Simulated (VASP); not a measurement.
A run of VASP 6.6.1 is set up as follows.

INCAR

```
  PREC = Accurate
  ENCUT = 600
  EDIFF = 1E-6
  ISMEAR = 0
  SIGMA = 0.05
  LREAL = False
  LASPH = True
  NELM = 100
  ALGO = Normal
  ISIF = 3
  LWAVE = False
  LCHARG = False
  GGA = PE
  IBRION = 2
  NSW = 80
  EDIFFG = -0.01
```

Contents of KPOINTS:

```
regular mesh
0
Gamma
  10 10 8
```

Contents of POSCAR:

```
BaB2
1.0
    4.0380124549      0.0000000000      0.0000000000
   -2.0190062275      3.4970213668      0.0000000000
    0.0000000000      0.0000000000      4.3722066971
Ba B
1 2
Direct
    0.0000000000      0.0000000000      0.0000000000
    0.3333333333      0.6666666667      0.5000000000
    0.6666666667      0.3333333333      0.5000000000
```

Potentials or basis: VASP PAW PBE potentials, release 64 (Ba_sv, B).

Launch:

```sh
$ cat potpaw_PBE.64/Ba_sv/POTCAR potpaw_PBE.64/B/POTCAR > POTCAR
$ mpirun -np 1 vasp_std > vasp.out
```

**Question.** Estimate the band gap on the k mesh.

**Answer.** Zero (bands 8 and 9 overlap by 1.93 eV).

**Question.** Predict the relaxed cell.

**Answer.** a = 3.306 Å, b = 3.306 Å, c = 4.946 Å, α = 90.00°, β = 90.00°, γ = 120.00°.

The path:
```
step  energy change (eV)  largest force (eV/Å)  pressure (GPa)  volume (Å³)
   1              0.0000                0.0000          -10.03        61.74
   2             -1.1226                0.0000           -3.18        50.63
   3             -1.3581                0.0000            4.30        45.65
   4             -1.3670                0.0000            7.30        44.18
   5             -1.5557                0.0000            1.38        46.11
   6             -1.5557                0.0000            1.44        46.09
   7             -1.5594                0.0000           -0.43        47.01
   8             -1.5596                0.0000           -0.06        46.82
   9             -1.5596                0.0000           -0.09        46.84
  10             -1.5597                0.0000           -0.05        46.82
```

Caveat: the volume moved by over 15 % at a fixed basis, so the end points are rough; spin-orbit coupling is left out, which moves the levels of the heavy elements.

The PBE cell relaxation behind this (3 atoms in its input) took 3.1 min on one MPI rank of Intel Xeon Platinum 8488C (Sapphire Rapids). The host was shared with other jobs, which can slow a run.
